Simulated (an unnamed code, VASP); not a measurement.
## Hf2S in VASP and in the unnamed code

```xyz
3
Lattice="3.2413 0.0000 0.0000 -1.6206 2.8070 0.0000 0.0000 0.0000 30.9680" Properties=species:S:1:pos:R:3 pbc="T T T"
S     0.0000    0.0000   11.0000
Hf    0.0000    1.8714   12.7489
Hf    0.0000    1.8714    9.2511
```

Alike in both runs: functional PBE; k mesh 15 × 15 × 1; occupations fermi-dirac, width 0.05 eV; no spin polarisation.

The unnamed code relaxed the structure, and its values are those at the end. VASP's run is a single point on that final structure, the one shown.

```csv
,VASP,unnamed code
version,VASP 6.6.1,unnamed code
potentials or method,"VASP PAW PBE potentials, release 64 (S, Hf_pv), cutoff 400 eV","all-electron LAPW, scalar-relativistic"
```

```tsv
	VASP	unnamed code	unnamed code less VASP
rms of the force components (eV/Å)	0.030	0.004	-0.0256
```

The unnamed code ran all-electron here, and VASP with PAW potentials.

Spin-orbit coupling is off throughout.

Cost of the runs:

- unnamed code: 252 s of wall time on 1 thread of an Arm Neoverse V2, started by `dft run input.yaml --threads 1 --pin off --max-ram 3584MiB --backend cpu --events-out ev --progress --plain --runs-dir out`.

Each run was timed once on a shared host, so it is rough. The unnamed code's time covers its whole relaxation, of 2 steps. The unnamed code was a development build.
